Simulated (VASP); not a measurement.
GaN:

```
CELL_PARAMETERS angstrom
0.00000 2.25350 2.25350
2.25350 0.00000 2.25350
2.25350 2.25350 0.00000
ATOMIC_POSITIONS crystal
Ga 0.00000 0.00000 0.00000
N 0.25000 0.25000 0.25000
```

| Property | Result |
| --- | --- |
| Program | VASP 6.6.1 |
| Task | relaxation of cell and atoms |
| Functional | PBE |
| Potentials or basis | VASP PAW PBE potentials, release 64 (Ga_d, N) |
| Cutoff | 600 eV |
| k mesh | 10 × 10 × 10 |
| Occupations | gaussian, width 0.02 eV |
| Spin | no spin polarisation |

At the start: pressure 4.9 GPa; volume 11.44 Å³/atom.

Question: Where does the relaxation end?

Answer: Over 3 steps the energy falls by 4.7 meV/atom and the volume is 11.76 Å³/atom (+2.8 %); space group F-43m (No. 216, to 0.1 Å) before and after.

The path:
```csv
step,energy change (eV),largest force (eV/Å),pressure (GPa),volume (Å³)
1,0.0000,0.0000,4.92,22.89
2,-0.0029,0.0000,-3.73,24.07
3,-0.0095,0.0000,-0.02,23.52
```

Final structure:
```
Ga N
1.0
     0.00000    2.27410    2.27410
     2.27410    0.00000    2.27410
     2.27410    2.27410    0.00000
Ga N
1 1
Direct
  0.00000 0.00000 0.00000
  0.25000 0.25000 0.25000
```

Cost: the PBE cell relaxation behind this (2 atoms in its input) took 84 s of wall time on one MPI rank of Intel Xeon (Emerald Rapids). Command: `mpirun -np 1 vasp_std > vasp.out`. The host was shared with other jobs, which can slow a run.
